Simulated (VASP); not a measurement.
Crystal: BeCdO2.

```
CELL_PARAMETERS angstrom
2.86293 0.00000 0.00000
0.00000 2.86293 0.00000
0.00000 0.00000 6.11318
ATOMIC_POSITIONS crystal
Be 0.00000 0.00000 0.50000
Cd 0.00000 0.00000 0.00000
O 0.50000 0.50000 0.21500
O 0.50000 0.50000 0.78500
```

The cell was generated, and may not be a known phase.

| Quantity | Value |
| --- | --- |
| Program | VASP 6.6.1 |
| Task | relaxation of cell and atoms |
| Functional | PBE |
| Potentials or basis | VASP PAW PBE potentials, release 64 (Be, Cd, O) |
| Cutoff | 600 eV |
| k mesh | 5 × 5 × 3 |
| Occupations | gaussian, width 0.15 eV |
| Spin | no spin polarisation |

At the start: pressure -9.9 GPa; volume 12.53 Å³/atom.

Q: Where does the relaxation end?

A: Over 9 steps the energy falls by 553.1 meV/atom and the volume is 9.88 Å³/atom (-21.1 %); space group P4/mmm (No. 123, to 0.1 Å) before and after.

The path:
```
step  energy change (eV)  largest force (eV/Å)  pressure (GPa)  volume (Å³)
   1              0.0000                2.8397           -9.93        50.11
   2             -1.2325                2.7561           -6.30        44.60
   3             -1.5211                0.8923           10.27        38.37
   4             -1.6457                2.0822            1.66        40.72
   5             -1.6531                1.8328            3.64        40.06
   6             -2.0381                1.2591            3.56        38.78
   7             -2.0575                0.6802            2.89        39.01
   8             -2.1618                0.3600           -1.17        39.79
   9             -2.2126                0.0323           -0.19        39.53
```

Final structure:
```
Be Cd O
1.0
     2.67718    0.00000    0.00000
     0.00000    2.67718    0.00000
     0.00000    0.00000    5.51491
Be Cd O
1 1 2
Cartesian
  0.0000 0.0000 2.7575
  0.0000 0.0000 0.0000
  1.3386 1.3386 1.5836
  1.3386 1.3386 3.9313
```

Caveat: the k points lie up to 0.47 Å⁻¹ apart in the final cell; the volume moved by over 15 % at a fixed basis, so the end points are rough; the relaxation stopped at a loose force limit of 0.08 eV/Å, so its end isn't a converged minimum.

Timing: the PBE cell relaxation behind this (4 atoms in its input) needed 70 s of wall time on one MPI rank of Intel Xeon (Emerald Rapids). The command was `mpirun -np 1 vasp_std > vasp.out`. The host was shared with other jobs.
